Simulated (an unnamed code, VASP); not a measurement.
# Two plane-wave programs on CdHg2Se3

File INCAR:

```
PREC = Accurate ; ENCUT = 500
EDIFF = 1E-6 ; ISMEAR = 0
SIGMA = 0.1 ; LREAL = False
LASPH = True ; NELM = 120
ALGO = Normal ; ISIF = 2
LWAVE = False ; LCHARG = True
GGA = CA ; LELF = True
LVHAR = True ; NBANDS = 36
GGA_COMPAT = False
```

KPOINTS

```
regular mesh
0
Gamma
  12 12 4
```

The input POSCAR:

```
CdHg2Se3
1.0
    4.4141377092      0.0000000289      0.0000000000
   -2.2070688796      3.8227553776      0.0000000000
    0.0000000000      0.0000000000     10.7938969000
Cd Hg Se
1 2 3
Direct
    0.0000000000      0.0000000000      0.0009010000
    0.6666666667      0.3333333333      0.6675690000
    0.3333333333      0.6666666667      0.3322190000
    0.0000000000      0.0000000000      0.7516690000
    0.6666666667      0.3333333333      0.4168310000
    0.3333333333      0.6666666667      0.0808110000
```

Input for the unnamed code:

```yaml
crystal:
  lattice:
    - [4.4141377092, 2.89e-08, 0.0]
    - [-2.2070688796, 3.8227553776, 0.0]
    - [0.0, 0.0, 10.7938969]
  atoms:
    - { symbol: Cd, position: [0.0, 0.0, 0.000901] }
    - { symbol: Hg, position: [0.6666666667, 0.3333333333, 0.667569] }
    - { symbol: Hg, position: [0.3333333333, 0.6666666667, 0.332219] }
    - { symbol: Se, position: [0.0, 0.0, 0.751669] }
    - { symbol: Se, position: [0.6666666667, 0.3333333333, 0.416831] }
    - { symbol: Se, position: [0.3333333333, 0.6666666667, 0.080811] }
basis:
  xc_grid: 3
kpoints:
  mp_grid: { grid: [12, 12, 4] }
hamiltonian:
  xc: lda
scf:
  occupations: { method: gaussian, width: 0.1 }
output:
  forces: true
  eigenvalues: true
  stress: true
```

Alike in both runs: task single point; functional LDA; k mesh 12 × 12 × 4; occupations gaussian, width 0.1 eV; no spin polarisation.

|  | VASP | unnamed code |
| --- | --- | --- |
| version | VASP 6.6.1 | unnamed code |
| potentials or method | VASP PAW LDA potentials, release 64 (Cd, Hg, Se) | scalar-relativistic, plane waves, PAW |
| plane-wave cutoff (eV) | 500 | 420 |
| valence electrons in the cell | 54 | 108 |

|  | VASP | unnamed code | unnamed code less VASP |
| --- | --- | --- | --- |
| gap on the k mesh at the Fermi level (eV) | none | none | - |
| pressure (GPa) | -4.0 | -4.3 | -0.33 |
| rms of the force components (eV/Å) | 0.007 | 0.009 | +0.0021 |

LDA's correlation is that of Perdew and Zunger in VASP and of Perdew and Wang (1992) in the unnamed code. Atom by atom the forces differ by 0.002 eV/Å (rms over components). A gap of «none» marks a metal or a gap that the smearing closes. VASP's potentials hold 54 valence electrons a cell and the unnamed code's 108, so a difference there can come from the potentials and not from the codes.

Neither program's run includes spin-orbit coupling.

How long it took:

- unnamed code: 14 s of wall time on 4 threads of an Arm Neoverse V2, started by `dft run input.yaml --threads 4 --pin off --max-ram 8192MiB --backend cpu --events-out ev --progress --plain --runs-dir out`.

Each run was timed once on a shared host, so it is rough. A run may also have computed things that aren't shown. The unnamed code was a development build. These times show the scale of the cost.
